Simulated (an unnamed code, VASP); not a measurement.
**One calculation of ZrS, two programs**

Contents of INCAR:

```
SYSTEM = ZrS
  PREC = Accurate
  ENCUT = 520
  EDIFF = 1E-6
  ISMEAR = 0
  SIGMA = 0.15
  LREAL = .False.
  LASPH = .True.
  NELM = 60
  ALGO = Normal
  ISIF = 2
  LWAVE = .False.
  LCHARG = .False.
  GGA = PS
  NBANDS = 16
```

KPOINTS

```
Automatic mesh
0
Gamma
  16 16 16
  0 0 0
```

The input POSCAR:

```
ZrS
1.0
    0.0000000000      2.6523528408      2.5833766834
    2.5144005260      0.0000000000      2.5833766834
    2.5144005260      2.6523528408      0.0000000000
Zr S
1 1
Direct
    0.0000000000      0.0000000000      0.0000000000
    0.5000000000      0.5000000000      0.5000000000
```

Input for the unnamed code:

```yaml
crystal:
  lattice:
    - [0.0, 2.6523528408, 2.5833766834]
    - [2.514400526, 0.0, 2.5833766834]
    - [2.514400526, 2.6523528408, 0.0]
  atoms:
    - { symbol: Zr, position: [0.0, 0.0, 0.0] }
    - { symbol: S, position: [0.5, 0.5, 0.5] }
basis:
  ecutwfc: 420
kpoints:
  mp_grid: { grid: [16, 16, 16] }
hamiltonian:
  xc: pbesol
  pseudopotentials: { kind: paw, paw: { folder: soft_1 } }
scf:
  occupations: { method: gaussian, width: 0.15 }
output:
  forces: true
  stress: true
  eigenvalues: true
```

Change from the starting cell: strain +e along x and -e along y -0.0267, strain +e along z and -e/2 along x and y +0.0000.

Alike in both runs: task single point; functional PBEsol; k mesh 16 × 16 × 16; occupations gaussian, width 0.15 eV; no spin polarisation.

```csv
,VASP,unnamed code
version,VASP 6.6.1,unnamed code
potentials or method,"VASP PAW PBE potentials, release 64 (Zr_sv, S)","scalar-relativistic, plane waves, PAW"
plane-wave cutoff (eV),520,420
valence electrons in the cell,18,18
```

The unnamed code gave:

- gap on the k mesh at the Fermi level (eV): none
- pressure (GPa): 0.9
- traceless stress, the component that is largest in VASP (GPa): 8.91

Problem. Which values does VASP return?

Solution. gap on the k mesh at the Fermi level (eV): none; pressure (GPa): 1.1; traceless stress, the component that is largest in VASP (GPa): 8.96.

VASP's potentials were made for PBE, not for PBEsol, and the unnamed code warns of the same on its side. A gap of «none» marks a metal or a gap that the smearing closes. With one functional, cell and mesh, what is left measures potentials, basis and numerics.

Run times:

- unnamed code: 37 s of wall time on 1 thread of an Arm Neoverse N1, started by `dft run input.yaml --threads 1 --pin off --max-ram 2048MiB --backend cpu --events-out ev --progress --plain --runs-dir out`.

Each run was timed once on a shared host, so it is rough. A run may also have computed things that aren't shown. The unnamed code was a development build. These times show the scale of the cost.
